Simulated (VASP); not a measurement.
# CSO (R3m) in VASP: single point with LDA

Aim: the single point of CSO with LDA.

All numbers are computed with VASP 6.6.1; they aren't measurements. Logs are shortened: lines on timing, memory, paths and dates and some standing lists are left out, and cuts for length are marked.

### 1 The cell of the first run

It takes space group R3m (No. 160, trigonal). The conventional cell has a = 6.588 Å, b = 6.588 Å, c = 6.071 Å, α = 90.00°, β = 90.00°, γ = 120.00°. Within 1.6 Å of C (site symmetry 3m) lie 1 O at 1.18 Å and 1 S at 1.56 Å. Within 2.1 Å of S (site symmetry 3m) lie 1 C at 1.56 Å. O (site symmetry 3m) has 1 C at 1.18 Å within 1.6 Å.

### 2 Single point, LDA

INCAR

```
PREC = Accurate ; ENCUT = 600
EDIFF = 1E-6 ; ISMEAR = 0
SIGMA = 0.1 ; LREAL = False
LASPH = True ; NELM = 120
ALGO = Normal ; ISIF = 2
LWAVE = False ; LCHARG = False
NBANDS = 15 ; GGA_COMPAT = False
```

KPOINTS

```
regular mesh
0
Gamma
  6 6 6
```

POSCAR

```
CSO
1.0
    3.2939890256      1.9017854507      2.0235195782
   -3.2939890256      1.9017854507      2.0235195782
    0.0000000000     -3.8035709013      2.0235195782
C S O
1 1 1
Direct
    0.7977030000      0.7977030000      0.7977030000
    0.5410040000      0.5410040000      0.5410040000
    0.9914930000      0.9914930000      0.9914930000
```

Potentials or basis: VASP PAW LDA potentials, release 64 (C, S, O).

On the command line:

```sh
cat potpaw_LDA.64/C/POTCAR potpaw_LDA.64/S/POTCAR potpaw_LDA.64/O/POTCAR > POTCAR
mpirun -np 1 vasp_std > vasp.out
```

OUTCAR:

```text
PREC = Accurate
   ENCUT = 600
   EDIFF = 1E-6
   ISMEAR = 0
   LREAL = False
   LASPH = True
   NELM = 120
   ISIF = 2

 ion  position               nearest neighbor table
   1  0.798  0.798  0.798-   3 1.18   2 1.56
   2  0.541  0.541  0.541-   1 1.56
   3  0.991  0.991  0.991-   1 1.18

  LATTYP: Found a trigonal (rhomboedric) cell.
 ALAT       =     4.3083387848
 COS(alpha) =    -0.1691079086

  Lattice vectors:

 A1 = (   3.2939890256,   1.9017854507,   2.0235195782)
 A2 = (  -3.2939890256,   1.9017854507,   2.0235195782)
 A3 = (   0.0000000000,  -3.8035709013,   2.0235195782)

Analysis of symmetry for initial positions (statically):
=====================================================================
 Subroutine PRICEL returns:
 Original cell was already a primitive cell.

 Routine SETGRP: Setting up the symmetry group for a
 trigonal (rhombohedral) supercell.

 Subroutine GETGRP returns: Found  6 space group operations
 (whereof  6 operations were pure point group operations)
 out of a pool of 12 trial point group operations.

The static configuration has the point symmetry C_3v.

Analysis of symmetry for dynamics (positions and initial velocities):
=====================================================================
 Subroutine PRICEL returns:
 Original cell was already a primitive cell.

 Routine SETGRP: Setting up the symmetry group for a
 trigonal (rhombohedral) supercell.

 Subroutine GETGRP returns: Found  6 space group operations
 (whereof  6 operations were pure point group operations)
 out of a pool of 12 trial point group operations.

The dynamic configuration has the point symmetry C_3v.

 Subroutine INISYM returns: Found  6 space group operations
 (whereof  6 operations are pure point group operations),
 and found     1 'primitive' translations

----------------------------------------------------------------------------------------

                                     Primitive cell

  volume of cell :      76.0575

  direct lattice vectors                    reciprocal lattice vectors
     3.293989026  1.901785451  2.023519578     0.151791641  0.087636945  0.164729483
    -3.293989026  1.901785451  2.023519578    -0.151791641  0.087636945  0.164729483
     0.000000000 -3.803570901  2.023519578     0.000000000 -0.175273890  0.164729483

  length of vectors
     4.308338785  4.308338785  4.308338785     0.240534278  0.240534278  0.240534278

  position of ions in fractional coordinates (direct lattice)
     0.797703000  0.797703000  0.797703000
     0.541004000  0.541004000  0.541004000
     0.991493000  0.991493000  0.991493000

  ion indices of the primitive-cell ions
   primitive index   ion index
                 1           1
                 2           2
                 3           3

----------------------------------------------------------------------------------------

 KPOINTS: regular mesh

Automatic generation of k-mesh.
 Grid dimensions read from file:
 generate k-points for:    6    6    6

 Generating k-lattice:

  Cartesian coordinates                     Fractional coordinates (reciprocal lattice)
     0.025298607  0.014606157  0.027454914     0.166666667  0.000000000 -0.000000000
    -0.025298607  0.014606157  0.027454914     0.000000000  0.166666667 -0.000000000
     0.000000000 -0.029212315  0.027454914    -0.000000000 -0.000000000  0.166666667

  Length of vectors
     0.040089046  0.040089046  0.040089046

  Shift w.r.t. Gamma in fractional coordinates (k-lattice)
     0.000000000  0.000000000  0.000000000

 Subroutine IBZKPT returns following result:
 ===========================================

 Found     32 irreducible k-points:

 Following reciprocal coordinates:
            Coordinates               Weight
  0.000000  0.000000  0.000000      1.000000
  0.166667 -0.000000  0.000000      6.000000
  0.333333  0.000000 -0.000000      6.000000
  0.500000 -0.000000  0.000000      3.000000
  0.166667  0.166667  0.000000      6.000000
  0.333333  0.166667  0.000000     12.000000
[... 16 lines left out ...]
  0.500000  0.500000  0.166667      6.000000
 -0.333333  0.500000  0.166667     12.000000
 [... further k-points ...]
   k-points           NKPTS =     32   k-points in BZ     NKDIM =     32   number of bands    NBANDS=     15
   number of dos      NEDOS =    301   number of ions     NIONS =      3
   total plane-waves  NPLWV =  46656
   dimension x,y,z NGX =    36 NGY =   36 NGZ =   36
   dimension x,y,z NGXF=    72 NGYF=   72 NGZF=   72
   ions per type =               1   1   1
   NGX,Y,Z   is equivalent  to a cutoff of  13.89, 13.89, 13.89 a.u.
   NGXF,Y,Z  is equivalent  to a cutoff of  27.78, 27.78, 27.78 a.u.
 SYSTEM =  unknown system
   PREC   = accura    normal or accurate (medium, high low for compatibility)
   ISTART =      0    job   : 0-new  1-cont  2-samecut
   ICHARG =      2    charge: 1-file 2-atom 10-const
   ISPIN  =      1    spin polarized calculation?
   LNONCOLLINEAR =      F non collinear calculations
   LSORBIT =      F    spin-orbit coupling
   LASPH  =      T    aspherical Exc in radial PAW
   ENCUT  =  600.0 eV  44.10 Ry    6.64 a.u.   8.60  8.60  8.60*2*pi/ulx,y,z
   NELM   =    120;   NELMIN=  2; NELMDL= -5     # of ELM steps
   EDIFF  = 0.1E-05   stopping-criterion for ELM
   LREAL  =      F    real-space projection
   EDIFFG = 0.1E-04   stopping-criterion for IOM
   NSW    =      0    number of steps for IOM
   IBRION =     -1    ionic relax: 0-MD 1-quasi-New 2-CG
   NFREE  =      0    steps in history (QN), initial steepest desc. (CG)
   ISIF   =      2    stress and relaxation
   ISYM   =      2    0-nonsym 1-usesym 2-fastsym
   POTIM  = 0.5000    time-step for ionic-motion
   TEBEG  =    0.0;   TEEND  =   0.0 temperature during run
   PSTRESS=    0.0 pullay stress
   NELECT =      16.0000    total number of electrons
   NUPDOWN=      -1.0000    fix difference up-down
   EMIN   =  10.00;   EMAX   =-10.00  energy-range for DOS
   EFERMI =   0.00;   METHOD = LEGACY
   ISMEAR =     0;   SIGMA  =   0.10  broadening in eV -4-tet -1-fermi 0-gaus
   EFERMI_NEDOS =   21; number of points for ismear=-14 and -15
   IALGO  =     38    algorithm
   IMIX   =      4    mixing-type and parameters
     AMIX     =   0.40;   BMIX     =  1.00
     AMIX_MAG =   1.60;   BMIX_MAG =  1.00
  volume/ion in A,a.u.               =      25.35       171.09
  Fermi-wavevector in a.u.,A,eV,Ry     =   0.973645  1.839923 12.898118  0.947985
  Thomas-Fermi vector in A             =   2.104041
   LORBIT       =      0    0 simple, 1 ext, 2 COOP (PROOUT), +10 PAW based schemes
   GGA     = CA    functional components
   LHFCALC =     F    Hartree Fock is set to
   AEXX    =    0.0000 exact exchange contribution
   IVDW    =     0    specifies the selected vdW correction
   LEPSILON=     F    determine dielectric tensor
   LRPA    =     F    only Hartree local field effects (RPA)
 non-spin polarized calculation
 Gauss-broadening in eV      SIGMA  =   0.10
  energy-cutoff  :      600.00
  volume of cell :       76.06
 maximum number of plane-waves:      2579
 NGX is ok and might be reduce to    36
   NGX = 17   NGY = 17   NGZ = 17

 number of electron      15.9999998 magnetization

 Free energy of the ion-electron system (eV)
  ---------------------------------------------------
  ext. energy  EPLUGINS =         0.00000000
  ---------------------------------------------------
  free energy    TOTEN  =       -21.41737397 eV

  energy without entropy =      -21.41737397  energy(sigma->0) =      -21.41737397

 E-fermi :  -2.3890     XC(G=0):  -7.2516

 val. band max:       -2.8349160380   @ k =   0.5000  -0.0000   0.0000
 cond. band min:       1.9573391726   @ k =  -0.1667   0.1667   0.0000
 fundamental gap:      4.7922552106
 Fermi energy:        -2.3890375769

 k-point     1 :       0.0000    0.0000    0.0000
  band No.  band energies     occupation
      1     -23.7856      2.00000
      2     -16.0701      2.00000
      3      -9.0941      2.00000
      4      -6.9902      2.00000
      5      -6.9902      2.00000
      6      -6.8390      2.00000
      7      -2.9746      2.00000
      8      -2.9746      2.00000
      9       2.0307      0.00000
     10       2.0307      0.00000
     11       2.4679      0.00000
     12       5.7378      0.00000
     13       8.6709      0.00000
     14       8.6709      0.00000
     15      10.0273      0.00000

 k-point     2 :       0.1667   -0.0000    0.0000
  band No.  band energies     occupation
      1     -23.7834      2.00000
      2     -16.0672      2.00000
      3      -9.0136      2.00000
      4      -7.0987      2.00000
      5      -6.9935      2.00000
      6      -6.9217      2.00000
      7      -3.0585      2.00000
      8      -2.9404      2.00000
      9       2.0633      0.00000
     10       2.1007      0.00000
     11       2.9628      0.00000
     12       5.7094      0.00000
     13       8.1204      0.00000
     14       8.4580      0.00000
     15       9.7275      0.00000

 k-point     3 :       0.3333    0.0000   -0.0000
  band No.  band energies     occupation
      1     -23.7791      2.00000
      2     -16.0614      2.00000
      3      -8.8138      2.00000
      4      -7.3926      2.00000
      5      -7.0402      2.00000
      6      -7.0000      2.00000
      7      -3.2147      2.00000
      8      -2.8705      2.00000
      9       2.1282      0.00000
     10       2.4050      0.00000
     11       3.9894      0.00000
     12       5.6586      0.00000
     13       7.2698      0.00000
     14       7.4172      0.00000
     15       9.8132      0.00000
[... 343 lines left out ...]
 k-point    23 :       0.5000    0.5000    0.1667
  band No.  band energies     occupation
      1     -23.7692      2.00000
      2     -15.9997      2.00000
      3      -9.0069      2.00000
      4      -7.4462      2.00000
      5      -7.1597      2.00000
      6      -7.0093      2.00000
      7      -3.1007      2.00000
      8      -3.0811      2.00000
      9       2.2373      0.00000
     10       2.4731      0.00000
     11       4.3038      0.00000
     12       5.8547      0.00000
     13       7.1967      0.00000
     14       8.0685      0.00000
     15       9.1941      0.00000

 k-point    24 :      -0.3333    0.5000    0.1667
  band No.  band energies     occupation
      1     -23.7707      2.00000
      2     -16.0175      2.00000
      3      -8.8281      2.00000
      4      -7.4077      2.00000
      5      -7.2446      2.00000
      6      -7.0992      2.00000
      7      -3.2197      2.00000
      8      -3.0569      2.00000
      9       2.3694      0.00000
     10       2.6416      0.00000
     11       4.7060      0.00000
     12       5.8071      0.00000
     13       6.8081      0.00000
     14       7.3660      0.00000
     15       8.7963      0.00000

 [... further k-points ...]

------------------------ aborting loop because EDIFF is reached ----------------------------------------

  FORCE on cell =-STRESS in cart. coord.  units (eV):
  Direction    XX          YY          ZZ          XY          YZ          ZX
  --------------------------------------------------------------------------------------
  -------------------------------------------------------------------------------------
  Total       -0.4913937     -0.4913937     -2.1896160      0.0000000     -0.0000000      0.0000000
  in kB      -10.3513697    -10.3513697    -46.1249825      0.0000000     -0.0000000      0.0000000
  external PRESSURE =     -22.2759073 kB  Pullay stress =       0.0000000 kB

 VOLUME and BASIS-vectors are now :
 -----------------------------------------------------------------------------
  energy-cutoff  :      600.00
  volume of cell :       76.06
      direct lattice vectors                 reciprocal lattice vectors
     3.293989026  1.901785451  2.023519578     0.151791641  0.087636945  0.164729483
    -3.293989026  1.901785451  2.023519578    -0.151791641  0.087636945  0.164729483
     0.000000000 -3.803570901  2.023519578     0.000000000 -0.175273890  0.164729483

 POSITION                                       TOTAL-FORCE (eV/Angst)
 -----------------------------------------------------------------------------------
      0.00000      0.00000      4.84250         0.000000      0.000000      0.260546
      0.00000      0.00000      3.28420         0.000000      0.000000      0.449104
      0.00000      0.00000      6.01892         0.000000     -0.000000     -0.709650
 -----------------------------------------------------------------------------------
    total drift:                                0.000000      0.000000     -0.000099

  FREE ENERGIE OF THE ION-ELECTRON SYSTEM (eV)
  ---------------------------------------------------
  free  energy   TOTEN  =       -21.4173739695 eV

  energy  without entropy=      -21.4173739695  energy(sigma->0) =      -21.41737397
```

Wall time 34 s (1 thread of Intel Xeon 8481C, shared host); peak memory 0.19 GiB.

Results:

```
Free energy            : -21.4174 eV
Pressure               : -2.2 GPa
Largest force          : 0.710 eV/Å
Band gap on the k mesh : 4.79 eV (least direct gap 4.94 eV)
```

Forces in eV/Å, atoms in the order of the input:
```
C    0.000  0.000  0.261
S    0.000  0.000  0.449
O    0.000  0.000 -0.710
```

Levels at points of the mesh, in eV from the valence-band top:
```tsv
k point	band 5	band 6	band 7	band 8	band 9	band 10	band 11	band 12
(0.00, 0.00, 0.00)	-4.16	-4.00	-0.14	-0.14	4.87	4.87	5.30	8.57
(0.50, 0.00, 0.00)	-4.26	-4.17	-0.45	0.00	5.00	5.42	7.72	8.41
(0.50, 0.50, 0.00)	-4.26	-4.08	-0.19	-0.15	4.88	5.21	6.94	8.64
(0.50, 0.50, 0.50)	-4.50	-4.49	-0.51	-0.51	5.63	5.63	7.50	9.29
```

A k mesh can miss the band edges.
